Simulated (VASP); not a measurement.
# VMo2S6 (P-3m1) in VASP: single point with PBE

Aim: the single point of VMo2S6 with PBE.

Everything below comes from runs of VASP 6.6.1. Logs are shortened: lines on timing, memory, paths and dates and some standing lists are left out, and cuts for length are marked.

## 1. The cell of the first run

Symmetry: P-3m1, No. 164, trigonal system. The conventional cell has a = 3.190 Å, b = 3.190 Å, c = 20.505 Å, α = 90.00°, β = 90.00°, γ = 120.00°. Within 3.2 Å of V (site symmetry -3m) lie 6 S at 2.35 Å and 6 V at 3.19 Å. Within 3.2 Å of Mo (site symmetry 3m) lie 6 S at 2.43 Å and 6 Mo at 3.19 Å. S (site symmetry 3m) has 3 V at 2.35 Å and 6 S at 3.19 Å within 3.2 Å. S (site symmetry 3m) has 3 Mo at 2.43 Å and 6 S at 3.19 Å within 3.2 Å. Within 3.2 Å of S (site symmetry 3m) lie 3 Mo at 2.43 Å and 6 S at 3.19 Å.

## 2. Single point, PBE

POSCAR

```
VMo2S6
1.0
    3.1896438074      0.0000000000      0.0000000000
   -1.5948219037      2.7623125662      0.0000000000
    0.0000000000      0.0000000000     20.5045697026
V Mo S
1 2 6
Direct
    0.0000000000      0.0000000000      0.0000000000
    0.0000000000      0.0000000000      0.6675710820
    0.0000000000      0.0000000000      0.3324289180
    0.6666666667      0.3333333333      0.9286001090
    0.6666666667      0.3333333333      0.2551386290
    0.6666666667      0.3333333333      0.5902157876
    0.3333333333      0.6666666667      0.7448613710
    0.3333333333      0.6666666667      0.0713998910
    0.3333333333      0.6666666667      0.4097842124
```

INCAR.step1

```
ALGO = Normal ; EDIFF = 1E-6
ENCUT = 520 ; GGA = PE
ISIF = 2 ; ISMEAR = 0
LASPH = True ; LCHARG = True
LMAXMIX = 4 ; LREAL = False
LWAVE = False ; NBANDS = 48
NELM = 100 ; PREC = Accurate
SIGMA = 0.1
```

KPOINTS.step1

```
k-points
0
Gamma
  12 12 2
```

INCAR.step2

```
ALGO = Normal ; EDIFF = 1E-6
ENCUT = 520 ; GGA = PE
ICHARG = 11 ; ISIF = 2
ISMEAR = -5 ; LASPH = True
LCHARG = False ; LMAXMIX = 4
LORBIT = 11 ; LREAL = False
LWAVE = False ; NEDOS = 1001
NELM = 100 ; PREC = Accurate
SIGMA = 0.1
```

KPOINTS.step2

```
k-points
0
Gamma
  18 18 3
```

Potentials or basis: VASP PAW PBE potentials, release 64 (V_sv, Mo_sv, S).

Started as:

```bash
cat potpaw_PBE.64/V_sv/POTCAR potpaw_PBE.64/Mo_sv/POTCAR potpaw_PBE.64/S/POTCAR > POTCAR
cp INCAR.step1 INCAR
cp KPOINTS.step1 KPOINTS
mpirun -np 1 vasp_std > vasp.out
cp INCAR.step2 INCAR
cp KPOINTS.step2 KPOINTS
mpirun -np 1 vasp_std > vasp.out
```

OUTCAR:

```text
EDIFF = 1E-6
   ENCUT = 520
   GGA = PE
   ICHARG = 11
   ISIF = 2
   ISMEAR = -5
   LASPH = True
   LORBIT = 11
   LREAL = False
   NELM = 100
   PREC = Accurate

 ion  position               nearest neighbor table
   1  0.000  0.000  0.000-   4 2.35   8 2.35   8 2.35   4 2.35   4 2.35   8 2.35
   2  0.000  0.000  0.668-   7 2.43   7 2.43   7 2.43   6 2.43   6 2.43   6 2.43
   3  0.000  0.000  0.332-   5 2.43   5 2.43   5 2.43   9 2.43   9 2.43   9 2.43
   4  0.667  0.333  0.929-   1 2.35   1 2.35   1 2.35
   5  0.667  0.333  0.255-   3 2.43   3 2.43   3 2.43
   6  0.667  0.333  0.590-   2 2.43   2 2.43   2 2.43
   7  0.333  0.667  0.745-   2 2.43   2 2.43   2 2.43
   8  0.333  0.667  0.071-   1 2.35   1 2.35   1 2.35
   9  0.333  0.667  0.410-   3 2.43   3 2.43   3 2.43

  LATTYP: Found a hexagonal cell.
 ALAT       =     3.1896438074
 C/A-ratio  =     6.4284825958

  Lattice vectors:

 A1 = (   3.1896438074,   0.0000000000,   0.0000000000)
 A2 = (  -1.5948219037,   2.7623125662,   0.0000000000)
 A3 = (   0.0000000000,   0.0000000000,  20.5045697026)

Analysis of symmetry for initial positions (statically):
=====================================================================
 Subroutine PRICEL returns:
 Original cell was already a primitive cell.

 Routine SETGRP: Setting up the symmetry group for a
 hexagonal supercell.

 Subroutine GETGRP returns: Found 12 space group operations
 (whereof 12 operations were pure point group operations)
 out of a pool of 24 trial point group operations.

The static configuration has the point symmetry D_3d.

Analysis of symmetry for dynamics (positions and initial velocities):
=====================================================================
 Subroutine PRICEL returns:
 Original cell was already a primitive cell.

 Routine SETGRP: Setting up the symmetry group for a
 hexagonal supercell.

 Subroutine GETGRP returns: Found 12 space group operations
 (whereof 12 operations were pure point group operations)
 out of a pool of 24 trial point group operations.

The dynamic configuration has the point symmetry D_3d.

 Subroutine INISYM returns: Found 12 space group operations
 (whereof 12 operations are pure point group operations),
 and found     1 'primitive' translations

----------------------------------------------------------------------------------------

                                     Primitive cell

  volume of cell :     180.6615

  direct lattice vectors                    reciprocal lattice vectors
     3.189643807  0.000000000  0.000000000     0.313514631  0.181007756  0.000000000
    -1.594821904  2.762312566  0.000000000     0.000000000  0.362015513  0.000000000
     0.000000000  0.000000000 20.504569703     0.000000000  0.000000000  0.048769616

  length of vectors
     3.189643807  3.189643807 20.504569703     0.362015513  0.362015513  0.048769616

  position of ions in fractional coordinates (direct lattice)
     0.000000000  0.000000000  0.000000000
     0.000000000  0.000000000  0.667571082
     0.000000000  0.000000000  0.332428918
     0.666666667  0.333333333  0.928600109
     0.666666667  0.333333333  0.255138629
     0.666666667  0.333333333  0.590215788
     0.333333333  0.666666667  0.744861371
     0.333333333  0.666666667  0.071399891
     0.333333333  0.666666667  0.409784212

  ion indices of the primitive-cell ions
   primitive index   ion index
                 1           1
                 2           2
                 3           3
                 4           4
                 5           5
                 6           6
                 7           7
                 8           8
                 9           9

----------------------------------------------------------------------------------------

 KPOINTS: k-points

Automatic generation of k-mesh.
 Grid dimensions read from file:
 generate k-points for:   18   18    3

 Generating k-lattice:

  Cartesian coordinates                     Fractional coordinates (reciprocal lattice)
     0.017417479  0.010055986  0.000000000     0.055555556 -0.000000000  0.000000000
     0.000000000  0.020111973  0.000000000     0.000000000  0.055555556  0.000000000
     0.000000000  0.000000000  0.016256539     0.000000000  0.000000000  0.333333333

  Length of vectors
     0.020111973  0.020111973  0.016256539

  Shift w.r.t. Gamma in fractional coordinates (k-lattice)
     0.000000000  0.000000000  0.000000000

 TETIRR: Found   1374 inequivalent tetrahedra from     5832

 Subroutine IBZKPT returns following result:
 ===========================================

 Found    101 irreducible k-points:

 Following reciprocal coordinates:
            Coordinates               Weight
  0.000000  0.000000  0.000000      1.000000
  0.055556 -0.000000  0.000000      6.000000
  0.111111 -0.000000  0.000000      6.000000
  0.166667  0.000000  0.000000      6.000000
  0.222222  0.000000  0.000000      6.000000
  0.277778  0.000000  0.000000      6.000000
[... 16 lines left out ...]
  0.333333  0.111111  0.000000     12.000000
  0.388889  0.111111  0.000000     12.000000
 [... further k-points ...]
   k-points           NKPTS =    101   k-points in BZ     NKDIM =    101   number of bands    NBANDS=     46
   number of dos      NEDOS =   1001   number of ions     NIONS =      9
   total plane-waves  NPLWV =  92160
   dimension x,y,z NGX =    24 NGY =   24 NGZ =  160
   dimension x,y,z NGXF=    48 NGYF=   48 NGZF=  320
   ions per type =               1   2   6
   NGX,Y,Z   is equivalent  to a cutoff of  12.51, 12.51, 12.97 a.u.
   NGXF,Y,Z  is equivalent  to a cutoff of  25.02, 25.02, 25.94 a.u.
 SYSTEM =  unknown system
   PREC   = accura    normal or accurate (medium, high low for compatibility)
   ISTART =      0    job   : 0-new  1-cont  2-samecut
   ICHARG =     11    charge: 1-file 2-atom 10-const
   ISPIN  =      1    spin polarized calculation?
   LNONCOLLINEAR =      F non collinear calculations
   LSORBIT =      F    spin-orbit coupling
   LASPH  =      T    aspherical Exc in radial PAW
   ENCUT  =  520.0 eV  38.22 Ry    6.18 a.u.   5.93  5.93 38.12*2*pi/ulx,y,z
   NELM   =    100;   NELMIN=  2; NELMDL=  0     # of ELM steps
   EDIFF  = 0.1E-05   stopping-criterion for ELM
   LREAL  =      F    real-space projection
   EDIFFG = 0.1E-04   stopping-criterion for IOM
   NSW    =      0    number of steps for IOM
   IBRION =     -1    ionic relax: 0-MD 1-quasi-New 2-CG
   NFREE  =      0    steps in history (QN), initial steepest desc. (CG)
   ISIF   =      2    stress and relaxation
   ISYM   =      2    0-nonsym 1-usesym 2-fastsym
   POTIM  = 0.5000    time-step for ionic-motion
   TEBEG  =    0.0;   TEEND  =   0.0 temperature during run
   PSTRESS=    0.0 pullay stress
   NELECT =      77.0000    total number of electrons
   NUPDOWN=      -1.0000    fix difference up-down
   EMIN   =  10.00;   EMAX   =-10.00  energy-range for DOS
   EFERMI =   0.00;   METHOD = LEGACY
   ISMEAR =    -5;   SIGMA  =   0.10  broadening in eV -4-tet -1-fermi 0-gaus
   EFERMI_NEDOS =   21; number of points for ismear=-14 and -15
   IALGO  =     38    algorithm
   IMIX   =      4    mixing-type and parameters
     AMIX     =   0.40;   BMIX     =  1.00
     AMIX_MAG =   1.60;   BMIX_MAG =  1.00
  volume/ion in A,a.u.               =      20.07       135.46
  Fermi-wavevector in a.u.,A,eV,Ry     =   1.232016  2.328174 20.651802  1.517865
  Thomas-Fermi vector in A             =   2.366803
   LORBIT       =     11    0 simple, 1 ext, 2 COOP (PROOUT), +10 PAW based schemes
   GGA     = PE    functional components
   LHFCALC =     F    Hartree Fock is set to
   AEXX    =    0.0000 exact exchange contribution
   IVDW    =     0    specifies the selected vdW correction
   LEPSILON=     F    determine dielectric tensor
   LRPA    =     F    only Hartree local field effects (RPA)
 non-spin polarized calculation
 Fermi weights with tetrahedron method with Bloechl corrections
  energy-cutoff  :      520.00
  volume of cell :      180.66
 maximum number of plane-waves:      4906

 number of electron      77.0000010 magnetization

 Free energy of the ion-electron system (eV)
  ---------------------------------------------------
  ext. energy  EPLUGINS =         0.00000000
  ---------------------------------------------------
  free energy    TOTEN  =       -61.87597083 eV

  energy without entropy =      -61.87597083  energy(sigma->0) =      -61.87597083

 E-fermi :   5.7633     XC(G=0):  -9.8750

 val. band max:        5.7614441962   @ k =   0.1111  -0.0000   0.3333
 cond. band min:       5.7478236272   @ k =   0.0556  -0.0000   0.3333
 fundamental gap:     -0.0136205689
 Fermi energy:         5.7632699426

 k-point     1 :       0.0000    0.0000    0.0000
  band No.  band energies     occupation
      1     -59.0435      2.00000
      2     -56.0446      2.00000
      3     -56.0445      2.00000
      4     -32.8698      2.00000
      5     -32.8698      2.00000
      6     -32.7947      2.00000
[... 38 lines left out ...]
     45       6.1689      0.00000
     46       8.9501      0.00000
[... 1086 lines left out ...]
      6     -32.7679      2.00000
[... 38 lines left out ...]
     45       7.4215      0.00000
     46       8.5184      0.00000

 [... further k-points ...]

------------------------ aborting loop because EDIFF is reached ----------------------------------------

  FORCE on cell =-STRESS in cart. coord.  units (eV):
  Direction    XX          YY          ZZ          XY          YZ          ZX
  --------------------------------------------------------------------------------------
  -------------------------------------------------------------------------------------
  Total        0.4102823      0.4102823     -0.0373146      0.0000000     -0.0000000      0.0000000
  in kB        3.6385443      3.6385443     -0.3309202      0.0000000     -0.0000000      0.0000000
  external PRESSURE =       2.3153895 kB  Pullay stress =       0.0000000 kB

 VOLUME and BASIS-vectors are now :
 -----------------------------------------------------------------------------
  energy-cutoff  :      520.00
  volume of cell :      180.66
      direct lattice vectors                 reciprocal lattice vectors
     3.189643807  0.000000000  0.000000000     0.313514631  0.181007756  0.000000000
    -1.594821904  2.762312566  0.000000000     0.000000000  0.362015513  0.000000000
     0.000000000  0.000000000 20.504569703     0.000000000  0.000000000  0.048769616

 POSITION                                       TOTAL-FORCE (eV/Angst)
 -----------------------------------------------------------------------------------
      0.00000      0.00000      0.00000         0.000000      0.000000      0.000000
      0.00000      0.00000     13.68826         0.000000      0.000000     -0.006711
      0.00000      0.00000      6.81631         0.000000     -0.000000      0.006711
      1.59482      0.92077     19.04055        -0.000000      0.000000      0.010976
      1.59482      0.92077      5.23151        -0.000000     -0.000000      0.011534
      1.59482      0.92077     12.10212         0.000000      0.000000      0.026833
     -0.00000      1.84154     15.27306         0.000000      0.000000     -0.011534
     -0.00000      1.84154      1.46402        -0.000000     -0.000000     -0.010976
     -0.00000      1.84154      8.40245         0.000000      0.000000     -0.026833
 -----------------------------------------------------------------------------------
    total drift:                                0.000000     -0.000000      0.000000

  FREE ENERGIE OF THE ION-ELECTRON SYSTEM (eV)
  ---------------------------------------------------
  free  energy   TOTEN  =       -61.8759708252 eV

  energy  without entropy=      -61.8759708252  energy(sigma->0) =      -61.87597083

 total charge

# of ion       s       p       d       tot
------------------------------------------
    1        2.256   6.254   3.051  11.561
    2        2.288   6.210   3.869  12.367
    3        2.288   6.210   3.869  12.367
    4        1.366   2.336   0.000   3.701
    5        1.367   2.314   0.000   3.682
    6        1.366   2.317   0.000   3.683
    7        1.367   2.314   0.000   3.682
    8        1.366   2.336   0.000   3.701
    9        1.366   2.317   0.000   3.683
--------------------------------------------------
tot         15.029  32.609  10.788  58.427
```

Wall time 8.3 min (1 thread of Intel Xeon 6975P-C (Granite Rapids), shared host); peak memory 0.76 GiB.

Results:

* Valence electrons inside the program's atomic spheres: V 11.56; Mo 12.37; S 3.70, 3.68 (each value once)

Caveat: this functional lacks dispersion, which binds layers or chains, so the pressure and a relaxed spacing across them are unreliable; the run has no spin polarisation.
